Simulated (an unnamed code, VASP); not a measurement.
## Mg2GeN3 in VASP and in the unnamed code

```
Mg Ge N
1.0
     2.19636    1.26807    6.11607
    -2.19636    1.26807    6.11607
     0.00000   -2.53614    6.11607
Mg Ge N
2 1 3
Direct
  0.10899 0.10899 0.10899
  0.89101 0.89101 0.89101
  0.00000 0.00000 0.00000
  0.35438 0.35438 0.35438
  0.64562 0.64562 0.64562
  0.50000 0.50000 0.50000
```

Alike in both runs: task relaxation of cell and atoms; functional PBE; k mesh 4 × 4 × 4; occupations gaussian, width 0.2 eV; no spin polarisation.

```csv
,VASP,unnamed code
version,VASP 6.6.1,unnamed code
potentials or method,"VASP PAW PBE potentials, release 64 (Mg, Ge_d, N), cutoff 600 eV","scalar-relativistic, plane waves, PAW"
valence electrons in the cell,33,49
```

VASP gave:

```
gap on the k mesh at the Fermi level, each at its own relaxed structure (eV) : none
relaxed volume (Å³/atom)                                                     : 10.43
relaxed cell length with the largest relative difference (Å)                 : 8.100
```

Question: Which values does the unnamed code return?

Answer: gap on the k mesh at the Fermi level, each at its own relaxed structure (eV): none; relaxed volume (Å³/atom): 10.49; relaxed cell length with the largest relative difference (Å): 8.174.

A gap of «none» marks a metal or a gap that the smearing closes. VASP's potentials hold 33 valence electrons a cell and the unnamed code's 49, so a difference there can come from the potentials and not from the codes.

The k mesh is coarse, so the values compare programs but aren't converged. Noted on VASP's run: the volume moved by over 15 %.

How long it took:

- unnamed code: 37 s of wall time on 1 thread of an Intel Xeon Platinum 8375C (Ice Lake), started by `dft run input.yaml --threads 1 --pin off --max-ram 2560MiB --backend cpu --events-out ev --progress --plain --runs-dir out`.

Each time is that of a single run on a host shared with other jobs, which can slow it. The unnamed code's time covers its whole relaxation, of 16 steps. The unnamed code was a development build.
